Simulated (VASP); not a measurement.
**AlP: single point with PBE+D3(BJ)**

AlP, a slab with vacuum:

```xyz
4
Lattice="3.9269 0.0000 0.0000 -1.9634 3.4008 0.0000 0.0000 0.0000 17.5035" Properties=species:S:1:pos:R:3 pbc="T T T"
Al    0.0000    2.2672    4.5000
Al    0.0000    2.2672    9.8018
P     1.9634    1.1336    4.5018
P     1.9634    1.1336    9.8035
```

```yaml
Program: VASP 6.6.1
Task: single point
Functional: PBE
Dispersion: D3(BJ)
Potentials_or_basis: VASP PAW PBE potentials, release 64 (Al, P)
Cutoff: 400 eV
k_mesh: 9 × 9 × 1
Occupations: gaussian, width 0.05 eV
Spin: no spin polarisation
Dipole_correction: yes
Further_INCAR_settings: ALGO = Normal; EDIFF = 1e-06; NBANDS = 16; NELMDL = -8
```

```
Largest force              : 0.022 eV/Å
Band gap on the k mesh     : 2.19 eV (least direct gap 2.40 eV)
Dispersion energy per atom : -0.143 eV
```

Forces in eV/Å, atoms in the order of the input:
```
Al   0.000  0.000  0.021
Al   0.000  0.000 -0.020
P    0.000  0.000  0.022
P    0.000  0.000 -0.022
```

Levels at points of the mesh, in eV from the valence-band top:
```csv
k point,band 5,band 6,band 7,band 8,band 9,band 10,band 11,band 12
"(0.00, 0.00, 0.00)",-1.01,-1.01,-1.00,-1.00,2.19,2.46,4.26,4.50
```

Run time: 58 s on 1 thread of Intel Xeon 8481C, with other jobs on the host, peak memory 0.29 GiB.
